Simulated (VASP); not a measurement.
# Si2Te4S (Immm) in VASP: further runs, part 2 of 2

VASP 6.6.1.

### 3 Single point, PBE

This run uses another cell than the first one, of 36.06 Å³/atom.

The input, INCAR:

```
  ALGO = Normal
  EDIFF = 1E-6
  ENCUT = 500
  GGA = PE
  GGA_COMPAT = False
  ISIF = 2
  ISMEAR = 0
  LASPH = True
  LCHARG = False
  LREAL = False
  LWAVE = False
  NBANDS = 28
  NELM = 120
  PREC = Accurate
  SIGMA = 0.2
```

The input, KPOINTS:

```
k-points
0
Gamma
  3 3 3
```

The input, POSCAR:

```
Si2Te4S
1.0
   -3.6954578464      4.5988419125      3.7135328462
    3.6954578464     -4.5988419125      3.7135328462
    3.6954578464      4.5988419125     -3.7135328462
Si Te S
2 4 1
Direct
    0.5000000000      0.1903354219      0.6903354219
    0.5000000000      0.8096645781      0.3096645781
    1.0688262130      0.7202561510      0.3485700621
    0.6283139111      0.2797438490      0.3485700621
    0.3716860889      0.7202561510      0.6514299379
   -0.0688262130      0.2797438490      0.6514299379
    0.5000000000      0.5000000000      0.0000000000
```

Potentials or basis: VASP PAW PBE potentials, release 64 (Si, Te, S).

Command:

```
$ cat potpaw_PBE.64/Si/POTCAR potpaw_PBE.64/Te/POTCAR potpaw_PBE.64/S/POTCAR > POTCAR
$ mpirun -np 1 vasp_std > vasp.out
```

OUTCAR:

```text
EDIFF = 1E-6
   ENCUT = 500
   GGA = PE
   ISIF = 2
   ISMEAR = 0
   LASPH = True
   LREAL = False
   NELM = 120
   PREC = Accurate

 ion  position               nearest neighbor table
   1  0.500  0.190  0.690-   7 2.29   2 2.81   5 2.87   4 2.87   3 2.87   6 2.87
   2  0.500  0.810  0.310-   7 2.29   1 2.81   4 2.87   5 2.87   6 2.87   3 2.87
   3  0.069  0.720  0.349-   5 2.79   1 2.87   2 2.87   4 3.27
   4  0.628  0.280  0.349-   6 2.79   2 2.87   1 2.87   3 3.27
   5  0.372  0.720  0.651-   3 2.79   1 2.87   2 2.87   6 3.27
   6  0.931  0.280  0.651-   4 2.79   2 2.87   1 2.87   5 3.27
   7  0.500  0.500  0.000-   1 2.29   2 2.29

  LATTYP: Found a body centered orthorhombic cell.
 ALAT       =     7.3909156928
 B/A-ratio  =     1.0048911395
 C/A-ratio  =     1.2444579545

  Lattice vectors:

 A1 = (  -3.6954578464,  -4.5988419125,   3.7135328462)
 A2 = (   3.6954578464,  -4.5988419125,  -3.7135328462)
 A3 = (   3.6954578464,   4.5988419125,   3.7135328462)

Analysis of symmetry for initial positions (statically):
=====================================================================
 Subroutine PRICEL returns:
 Original cell was already a primitive cell.

 Routine SETGRP: Setting up the symmetry group for a
 body centered orthorhombic supercell.

 Subroutine GETGRP returns: Found  8 space group operations
 (whereof  8 operations were pure point group operations)
 out of a pool of  8 trial point group operations.

The static configuration has the point symmetry D_2h.

Analysis of symmetry for dynamics (positions and initial velocities):
=====================================================================
 Subroutine PRICEL returns:
 Original cell was already a primitive cell.

 Routine SETGRP: Setting up the symmetry group for a
 body centered orthorhombic supercell.

 Subroutine GETGRP returns: Found  8 space group operations
[... 118 lines left out ...]
  Fermi-wavevector in a.u.,A,eV,Ry     =   0.870859  1.645686 10.318605  0.758396
  Thomas-Fermi vector in A             =   1.989885
   LORBIT       =      0    0 simple, 1 ext, 2 COOP (PROOUT), +10 PAW based schemes
   GGA     = PE    functional components
   LHFCALC =     F    Hartree Fock is set to
   AEXX    =    0.0000 exact exchange contribution
   IVDW    =     0    specifies the selected vdW correction
   LEPSILON=     F    determine dielectric tensor
   LRPA    =     F    only Hartree local field effects (RPA)
 non-spin polarized calculation
 Gauss-broadening in eV      SIGMA  =   0.20
  energy-cutoff  :      500.00
  volume of cell :      252.44
 maximum number of plane-waves:      6420
 NGX is ok and might be reduce to    54

 number of electron      38.0000000 magnetization

 Free energy of the ion-electron system (eV)
  ---------------------------------------------------
  ext. energy  EPLUGINS =         0.00000000
  ---------------------------------------------------
  free energy    TOTEN  =       -25.62977327 eV

  energy without entropy =      -25.61500373  energy(sigma->0) =      -25.62238850

 E-fermi :   3.4922     XC(G=0):  -7.8087

 val. band max:        3.4822574254   @ k =  -0.3333  -0.3333   0.3333
 cond. band min:       3.7492631396   @ k =   0.0000   0.0000   0.0000
 fundamental gap:      0.2670057142
 Fermi energy:         3.4922268173

 k-point     1 :       0.0000    0.0000    0.0000
  band No.  band energies     occupation
      1     -10.0941      2.00000
      2      -9.0429      2.00000
      3      -8.4608      2.00000
      4      -6.9655      2.00000
      5      -6.3314      2.00000
      6      -4.4383      2.00000
[... 237 lines left out ...]
     27       7.6112      0.00000
     28       8.1129      0.00000

------------------------ aborting loop because EDIFF is reached ----------------------------------------

  FORCE on cell =-STRESS in cart. coord.  units (eV):
  Direction    XX          YY          ZZ          XY          YZ          ZX
  --------------------------------------------------------------------------------------
  -------------------------------------------------------------------------------------
  Total        0.4386662      0.0404444      0.0218989      0.0000000      0.0000000     -0.0000000
  in kB        2.7840741      0.2566876      0.1389851      0.0000000      0.0000000     -0.0000000
  external PRESSURE =       1.0599156 kB  Pullay stress =       0.0000000 kB

 VOLUME and BASIS-vectors are now :
 -----------------------------------------------------------------------------
  energy-cutoff  :      500.00
  volume of cell :      252.44
      direct lattice vectors                 reciprocal lattice vectors
    -3.695457846  4.598841913  3.713532846     0.000000000  0.108723024  0.134642676
     3.695457846 -4.598841913  3.713532846     0.135301232  0.000000000  0.134642676
     3.695457846  4.598841913 -3.713532846     0.135301232  0.108723024  0.000000000

 POSITION                                       TOTAL-FORCE (eV/Angst)
 -----------------------------------------------------------------------------------
      1.40675      4.59884      0.00000         0.002712     -0.000000      0.000000
      2.28870     -0.00000      3.71353        -0.002712     -0.000000      0.000000
      3.69546     -1.39280      1.63586        -0.000000     -0.005182     -0.009207
     -0.00000      3.20604      2.07768         0.000000     -0.005182      0.009207
      3.69546      1.39280      1.63586        -0.000000      0.005182     -0.009207
     -0.00000      5.99165      2.07768         0.000000      0.005182      0.009207
      0.00000      0.00000      3.71353        -0.000000     -0.000000      0.000000
 -----------------------------------------------------------------------------------
    total drift:                                0.000000     -0.000000     -0.000000

  FREE ENERGIE OF THE ION-ELECTRON SYSTEM (eV)
  ---------------------------------------------------
  free  energy   TOTEN  =       -25.6297732694 eV

  energy  without entropy=      -25.6150037300  energy(sigma->0) =      -25.62238850
```

OSZICAR:

```text
N       E                     dE             d eps       ncg     rms          rms(c)
DAV:   1     0.178656640411E+03    0.17866E+03   -0.13538E+04   448   0.105E+03
DAV:   2    -0.938062049614E+01   -0.18804E+03   -0.18203E+03   584   0.170E+02
DAV:   3    -0.257213186518E+02   -0.16341E+02   -0.16100E+02   540   0.527E+01
DAV:   4    -0.262169715206E+02   -0.49565E+00   -0.49470E+00   576   0.103E+01
DAV:   5    -0.262269300504E+02   -0.99585E-02   -0.99570E-02   600   0.159E+00    0.157E+01
DAV:   6    -0.256214779330E+02    0.60545E+00   -0.99497E-01   612   0.529E+00    0.949E+00
DAV:   7    -0.256415760997E+02   -0.20098E-01   -0.75161E-01   492   0.314E+00    0.287E+00
DAV:   8    -0.256270328234E+02    0.14543E-01   -0.62017E-02   544   0.137E+00    0.152E+00
DAV:   9    -0.256290330485E+02   -0.20002E-02   -0.22560E-02   488   0.688E-01    0.382E-01
DAV:  10    -0.256293915593E+02   -0.35851E-03   -0.11890E-03   560   0.159E-01    0.212E-01
DAV:  11    -0.256297158649E+02   -0.32431E-03   -0.38568E-04   464   0.100E-01    0.666E-02
DAV:  12    -0.256297567832E+02   -0.40918E-04   -0.94200E-05   532   0.424E-02    0.393E-02
DAV:  13    -0.256297724776E+02   -0.15694E-04   -0.27318E-05   452   0.274E-02    0.178E-02
DAV:  14    -0.256297732694E+02   -0.79185E-06   -0.54440E-06   496   0.115E-02
   1 F= -.25629773E+02 E0= -.25622388E+02  d E =-.147695E-01
```

stdout:

```text
POSCAR found type information on POSCAR SiTeS
 POSCAR found :  3 types and       7 ions
 scaLAPACK will be used
 LDA part: xc-table for (Slater+PW92), standard interpolation
 POSCAR, INCAR and KPOINTS ok, starting setup
 FFT: planning ... GRIDC
 FFT: planning ... GRID_SOFT
 FFT: planning ... GRID
 WAVECAR not read
 entering main loop
```

Run time: 74 s. Hardware: 1 thread of Intel Xeon 8481C, shared host; peak memory 0.41 GiB.

Results:

| Item | Value |
| --- | --- |
| Free energy | -25.6298 eV |
| Pressure | 0.1 GPa |
| Largest force | 0.011 eV/Å |
| Band gap on the k mesh | zero (bands 19 and 20 overlap by 0.27 eV) |

Forces in eV/Å, atoms in the order of the input:
```
Si   0.003  0.000  0.000
Si  -0.003  0.000  0.000
Te   0.000 -0.005 -0.009
Te   0.000 -0.005  0.009
Te   0.000  0.005 -0.009
Te   0.000  0.005  0.009
S    0.000  0.000  0.000
```

Caveat: the k points lie up to 0.36 Å⁻¹ apart; spin-orbit coupling is left out, which moves the levels of the heavy elements.

The gap in the log of VASP goes by the Fermi energy; the results here count the filled bands.